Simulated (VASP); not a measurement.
# PbS (Fm-3m) in VASP: single point with PBE

Aim: the single point of PbS with PBE.

All numbers are computed with VASP 6.6.1; they aren't measurements. Logs are shortened: lines on timing, memory, paths and dates and some standing lists are left out, and cuts for length are marked.

### Step 1. The cell of the first run

It takes space group Fm-3m (No. 225, cubic). The conventional cell has a = 6.010 Å, b = 6.010 Å, c = 6.010 Å, α = 90.00°, β = 90.00°, γ = 90.00°. Pb (site symmetry m-3m) has 6 S at 3.00 Å within 4.0 Å. Within 4.0 Å of S (site symmetry m-3m) lie 6 Pb at 3.00 Å.

### Step 2. Single point, PBE

Input file INCAR:

```
SYSTEM = PbS
  ALGO = Normal
  EDIFF = 1E-6
  ENCUT = 500
  GGA = PE
  GGA_COMPAT = .FALSE.
  ISIF = 2
  ISMEAR = 0
  LASPH = .TRUE.
  LCHARG = .TRUE.
  LELF = .TRUE.
  LREAL = .FALSE.
  LVHAR = .TRUE.
  LWAVE = .FALSE.
  NBANDS = 17
  NELM = 120
  PREC = Accurate
  SIGMA = 0.02
```

Input file KPOINTS:

```
k-points
0
G
  10 10 10
  0 0 0
```

Input file POSCAR:

```
PbS
1.0
    0.0000000000      3.0047664187      3.0047664187
    3.0047664187      0.0000000000      3.0047664187
    3.0047664187      3.0047664187      0.0000000000
Pb S
1 1
Direct
    0.0000000000      0.0000000000      0.0000000000
    0.5000000000      0.5000000000      0.5000000000
```

Potentials or basis: VASP PAW PBE potentials, release 64 (Pb_d, S).

Command:

```
> cat potpaw_PBE.64/Pb_d/POTCAR potpaw_PBE.64/S/POTCAR > POTCAR
> mpirun -np 1 vasp_std > vasp.out
```

OUTCAR:

```text
SYSTEM = PbS
   EDIFF = 1E-6
   ENCUT = 500
   GGA = PE
   ISIF = 2
   ISMEAR = 0
   LASPH = .TRUE.
   LREAL = .FALSE.
   NELM = 120
   PREC = Accurate

 ion  position               nearest neighbor table
   1  0.000  0.000  0.000-   2 3.00   2 3.00   2 3.00   2 3.00   2 3.00   2 3.00
   2  0.500  0.500  0.500-   1 3.00   1 3.00   1 3.00   1 3.00   1 3.00   1 3.00

  LATTYP: Found a face centered cubic cell.
 ALAT       =     6.0095328374

  Lattice vectors:

 A1 = (   0.0000000000,   3.0047664187,   3.0047664187)
 A2 = (   3.0047664187,   0.0000000000,   3.0047664187)
 A3 = (   3.0047664187,   3.0047664187,   0.0000000000)

Analysis of symmetry for initial positions (statically):
=====================================================================
 Subroutine PRICEL returns:
 Original cell was already a primitive cell.

 Routine SETGRP: Setting up the symmetry group for a
 face centered cubic supercell.

 Subroutine GETGRP returns: Found 48 space group operations
 (whereof 48 operations were pure point group operations)
 out of a pool of 48 trial point group operations.

The static configuration has the point symmetry O_h .

Analysis of symmetry for dynamics (positions and initial velocities):
=====================================================================
 Subroutine PRICEL returns:
 Original cell was already a primitive cell.

 Routine SETGRP: Setting up the symmetry group for a
 face centered cubic supercell.

 Subroutine GETGRP returns: Found 48 space group operations
 (whereof 48 operations were pure point group operations)
 out of a pool of 48 trial point group operations.

The dynamic configuration has the point symmetry O_h .

 Subroutine INISYM returns: Found 48 space group operations
 (whereof 48 operations are pure point group operations),
 and found     1 'primitive' translations

----------------------------------------------------------------------------------------

                                     Primitive cell

  volume of cell :      54.2578

  direct lattice vectors                    reciprocal lattice vectors
     0.000000000  3.004766419  3.004766419    -0.166402286  0.166402286  0.166402286
     3.004766419  0.000000000  3.004766419     0.166402286 -0.166402286  0.166402286
     3.004766419  3.004766419  0.000000000     0.166402286  0.166402286 -0.166402286

  length of vectors
     4.249381421  4.249381421  4.249381421     0.288217213  0.288217213  0.288217213

  position of ions in fractional coordinates (direct lattice)
     0.000000000  0.000000000  0.000000000
     0.500000000  0.500000000  0.500000000

  ion indices of the primitive-cell ions
   primitive index   ion index
                 1           1
                 2           2

----------------------------------------------------------------------------------------

 KPOINTS: k-points

Automatic generation of k-mesh.
 Grid dimensions read from file:
 generate k-points for:   10   10   10

 Generating k-lattice:

  Cartesian coordinates                     Fractional coordinates (reciprocal lattice)
    -0.016640229  0.016640229  0.016640229     0.100000000  0.000000000  0.000000000
     0.016640229 -0.016640229  0.016640229     0.000000000  0.100000000  0.000000000
     0.016640229  0.016640229 -0.016640229     0.000000000  0.000000000  0.100000000

  Length of vectors
     0.028821721  0.028821721  0.028821721

  Shift w.r.t. Gamma in fractional coordinates (k-lattice)
     0.000000000  0.000000000  0.000000000

 Subroutine IBZKPT returns following result:
 ===========================================

 Found     47 irreducible k-points:

 Following reciprocal coordinates:
            Coordinates               Weight
  0.000000  0.000000  0.000000      1.000000
  0.100000  0.000000  0.000000      8.000000
  0.200000  0.000000  0.000000      8.000000
  0.300000  0.000000  0.000000      8.000000
  0.400000  0.000000  0.000000      8.000000
  0.500000  0.000000  0.000000      4.000000
[... 16 lines left out ...]
  0.300000  0.300000  0.000000      6.000000
  0.400000  0.300000  0.000000     24.000000
 [... further k-points ...]
   k-points           NKPTS =     47   k-points in BZ     NKDIM =     47   number of bands    NBANDS=     17
   number of dos      NEDOS =    301   number of ions     NIONS =      2
   total plane-waves  NPLWV =  32768
   dimension x,y,z NGX =    32 NGY =   32 NGZ =   32
   dimension x,y,z NGXF=    64 NGYF=   64 NGZF=   64
   ions per type =               1   1
   NGX,Y,Z   is equivalent  to a cutoff of  12.52, 12.52, 12.52 a.u.
   NGXF,Y,Z  is equivalent  to a cutoff of  25.04, 25.04, 25.04 a.u.
 SYSTEM =  PbS
   PREC   = accura    normal or accurate (medium, high low for compatibility)
   ISTART =      0    job   : 0-new  1-cont  2-samecut
   ICHARG =      2    charge: 1-file 2-atom 10-const
   ISPIN  =      1    spin polarized calculation?
   LNONCOLLINEAR =      F non collinear calculations
   LSORBIT =      F    spin-orbit coupling
   LASPH  =      T    aspherical Exc in radial PAW
   ENCUT  =  500.0 eV  36.75 Ry    6.06 a.u.   7.75  7.75  7.75*2*pi/ulx,y,z
   NELM   =    120;   NELMIN=  2; NELMDL= -5     # of ELM steps
   EDIFF  = 0.1E-05   stopping-criterion for ELM
   LREAL  =      F    real-space projection
   EDIFFG = 0.1E-04   stopping-criterion for IOM
   NSW    =      0    number of steps for IOM
   IBRION =     -1    ionic relax: 0-MD 1-quasi-New 2-CG
   NFREE  =      0    steps in history (QN), initial steepest desc. (CG)
   ISIF   =      2    stress and relaxation
   ISYM   =      2    0-nonsym 1-usesym 2-fastsym
   POTIM  = 0.5000    time-step for ionic-motion
   TEBEG  =    0.0;   TEEND  =   0.0 temperature during run
   PSTRESS=    0.0 pullay stress
   NELECT =      20.0000    total number of electrons
   NUPDOWN=      -1.0000    fix difference up-down
   EMIN   =  10.00;   EMAX   =-10.00  energy-range for DOS
   EFERMI =   0.00;   METHOD = LEGACY
   ISMEAR =     0;   SIGMA  =   0.02  broadening in eV -4-tet -1-fermi 0-gaus
   EFERMI_NEDOS =   21; number of points for ismear=-14 and -15
   IALGO  =     38    algorithm
   IMIX   =      4    mixing-type and parameters
     AMIX     =   0.40;   BMIX     =  1.00
     AMIX_MAG =   1.60;   BMIX_MAG =  1.00
  volume/ion in A,a.u.               =      27.13       183.07
  Fermi-wavevector in a.u.,A,eV,Ry     =   1.173809  2.218177 18.746483  1.377828
  Thomas-Fermi vector in A             =   2.310216
   LORBIT       =      0    0 simple, 1 ext, 2 COOP (PROOUT), +10 PAW based schemes
   GGA     = PE    functional components
   LHFCALC =     F    Hartree Fock is set to
   AEXX    =    0.0000 exact exchange contribution
   IVDW    =     0    specifies the selected vdW correction
   LEPSILON=     F    determine dielectric tensor
   LRPA    =     F    only Hartree local field effects (RPA)
 non-spin polarized calculation
 Gauss-broadening in eV      SIGMA  =   0.02
  energy-cutoff  :      500.00
  volume of cell :       54.26
 maximum number of plane-waves:      1411
   NGX = 15   NGY = 15   NGZ = 15

 number of electron      20.0000003 magnetization

 Free energy of the ion-electron system (eV)
  ---------------------------------------------------
  ext. energy  EPLUGINS =         0.00000000
  ---------------------------------------------------
  free energy    TOTEN  =        -8.76946318 eV

  energy without entropy =       -8.76946318  energy(sigma->0) =       -8.76946318

 E-fermi :   5.4211     XC(G=0):  -9.4990

 val. band max:        5.2773037064   @ k =   0.5000   0.0000   0.0000
 cond. band min:       5.7772310180   @ k =   0.5000   0.0000   0.0000
 fundamental gap:      0.4999273117
 Fermi energy:         5.4211138130

 k-point     1 :       0.0000    0.0000    0.0000
  band No.  band energies     occupation
      1     -11.4500      2.00000
      2     -11.4500      2.00000
      3     -11.4500      2.00000
      4     -11.4326      2.00000
      5     -11.4326      2.00000
      6      -7.9348      2.00000
[... 9 lines left out ...]
     16      12.1446      0.00000
     17      14.0844      0.00000

 k-point     2 :       0.1000    0.0000    0.0000
  band No.  band energies     occupation
      1     -11.4495      2.00000
      2     -11.4478      2.00000
      3     -11.4478      2.00000
      4     -11.4335      2.00000
      5     -11.4335      2.00000
      6      -7.8544      2.00000
[... 9 lines left out ...]
     16      12.3831      0.00000
     17      14.8595      0.00000

 k-point     3 :       0.2000    0.0000    0.0000
  band No.  band energies     occupation
      1     -11.4484      2.00000
      2     -11.4477      2.00000
      3     -11.4477      2.00000
      4     -11.4302      2.00000
      5     -11.4302      2.00000
      6      -7.6245      2.00000
[... 9 lines left out ...]
     16      12.9480      0.00000
     17      16.2908      0.00000

 k-point     4 :       0.3000    0.0000    0.0000
  band No.  band energies     occupation
      1     -11.4537      2.00000
      2     -11.4537      2.00000
      3     -11.4473      2.00000
      4     -11.4199      2.00000
      5     -11.4199      2.00000
      6      -7.2876      2.00000
[... 9 lines left out ...]
     16      13.7826      0.00000
     17      17.4624      0.00000
[... 343 lines left out ...]
      1     -11.4586      2.00000
      2     -11.4470      2.00000
      3     -11.4440      2.00000
      4     -11.4308      2.00000
      5     -11.4190      2.00000
      6      -7.1682      2.00000
[... 9 lines left out ...]
     16      15.1433      0.00000
     17      15.5687      0.00000

 k-point    23 :       0.3000    0.3000    0.0000
  band No.  band energies     occupation
      1     -11.5010      2.00000
      2     -11.4640      2.00000
      3     -11.4181      2.00000
      4     -11.4163      2.00000
      5     -11.4163      2.00000
      6      -7.0539      2.00000
[... 9 lines left out ...]
     16      15.7410      0.00000
     17      16.1581      0.00000

 k-point    24 :       0.4000    0.3000    0.0000
  band No.  band energies     occupation
      1     -11.5176      2.00000
      2     -11.4639      2.00000
      3     -11.4211      2.00000
      4     -11.4108      2.00000
      5     -11.4061      2.00000
      6      -6.7913      2.00000
[... 9 lines left out ...]
     16      16.2383      0.00000
     17      16.9197      0.00000

 [... further k-points ...]
[... 5 lines left out ...]
  --------------------------------------------------------------------------------------
  -------------------------------------------------------------------------------------
  Total       -0.0280697     -0.0280697     -0.0280697      0.0000000      0.0000000      0.0000000
  in kB       -0.8288695     -0.8288695     -0.8288695      0.0000000      0.0000000      0.0000000
  external PRESSURE =      -0.8288695 kB  Pullay stress =       0.0000000 kB

 VOLUME and BASIS-vectors are now :
 -----------------------------------------------------------------------------
  energy-cutoff  :      500.00
  volume of cell :       54.26
      direct lattice vectors                 reciprocal lattice vectors
     0.000000000  3.004766419  3.004766419    -0.166402286  0.166402286  0.166402286
     3.004766419  0.000000000  3.004766419     0.166402286 -0.166402286  0.166402286
     3.004766419  3.004766419  0.000000000     0.166402286  0.166402286 -0.166402286

 POSITION                                       TOTAL-FORCE (eV/Angst)
 -----------------------------------------------------------------------------------
      0.00000      0.00000      0.00000         0.000000      0.000000      0.000000
      3.00477      3.00477      3.00477        -0.000000     -0.000000     -0.000000
 -----------------------------------------------------------------------------------
    total drift:                                0.000000     -0.000000     -0.000000

  FREE ENERGIE OF THE ION-ELECTRON SYSTEM (eV)
  ---------------------------------------------------
  free  energy   TOTEN  =        -8.7694631750 eV

  energy  without entropy=       -8.7694631750  energy(sigma->0) =       -8.76946318
```

Run time: 17 s. Hardware: 1 thread of Intel Xeon 8481C, shared host; peak memory 0.19 GiB.

What came out:

```
Free energy            : -8.7695 eV
Pressure               : -0.1 GPa
Band gap on the k mesh : 0.50 eV
```

Caveat: spin-orbit coupling is left out, which moves the levels of the heavy elements. A k mesh can miss the band edges.
